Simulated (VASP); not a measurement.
Write the native input for VASP 6.6.1 that does the following.

| Quantity | Value |
| --- | --- |
| Task | relaxation of cell and atoms |
| Functional | PBE |
| Potentials or basis | VASP PAW PBE potentials, release 64 (Er_3, Br), 4f in core |
| Cutoff | 500 eV |
| k mesh | 6 × 6 × 2 |
| Occupations | gaussian, width 0.1 eV |
| Spin | no spin polarisation |
| Dipole correction | no |
| Further INCAR settings | ALGO = Normal; EDIFF = 1e-07; IBRION = 2; EDIFFG = -0.04; NSW = 90; ISIF = 3 |

The structure of Er5Br lies in POSCAR:

```
Er5Br
1.0
    4.3243203600      0.0000000000      0.0000000000
   -2.1621601800      3.7449712900      0.0000000000
    0.0000000000      0.0000000000      9.7373119600
Er Br
5 1
Direct
    0.3333333300      0.6666666700      0.0000000000
    0.6666666700      0.3333333300      0.0000000000
    0.3333333300      0.6666666700      0.5000000000
    0.6666666700      0.3333333300      0.5000000000
    0.0000000000      0.0000000000      0.5000000000
    0.0000000000      0.0000000000      0.0000000000
```

The cell was generated, and may not be a known phase.

The input as run:

INCAR

```
PREC = Accurate
ENCUT = 500
EDIFF = 1E-7
ISMEAR = 0
SIGMA = 0.1
LREAL = F
LASPH = T
NELM = 200
ALGO = Normal
ISIF = 3
LWAVE = F
LCHARG = F
GGA = PE
IBRION = 2
NSW = 90
EDIFFG = -0.04
GGA_COMPAT = F
NELMIN = 4
LMAXMIX = 6
```

KPOINTS

```
Automatic mesh
0
Gamma
  6 6 2
```

Potentials or basis: VASP PAW PBE potentials, release 64 (Er_3, Br), 4f in core.

Command:

```bash
$ cat potpaw_PBE.64/Er_3/POTCAR potpaw_PBE.64/Br/POTCAR > POTCAR
$ mpirun -np 1 vasp_std > vasp.out
```

It gave:

```yaml
Relaxed_volume: 30.99 Å³/atom
Relaxed_cell: a = 5.879 Å, b = 5.879 Å, c = 6.213 Å, α = 90.00°, β = 90.00°, γ = 120.00°
Space_group_after_relaxing_to_0.1_Å: P6/mmm (No. 191)
Pressure_after_relaxing: -0.1 GPa
Band_gap_on_the_k_mesh: zero (bands 26 and 27 overlap by 0.46 eV)
```

Caveat: the volume moved by over 15 % at a fixed basis, so the end points are rough; spin-orbit coupling is left out, which moves the levels of the heavy elements; the 4f electrons are frozen in the core, so they carry no moment and show no levels; the run has no spin polarisation.

It took 22 min on 1 thread of Intel(R) Xeon(R) Platinum 8375C CPU @ 2.90GHz (Ice Lake), with other jobs on the host, peak memory 0.31 GiB.
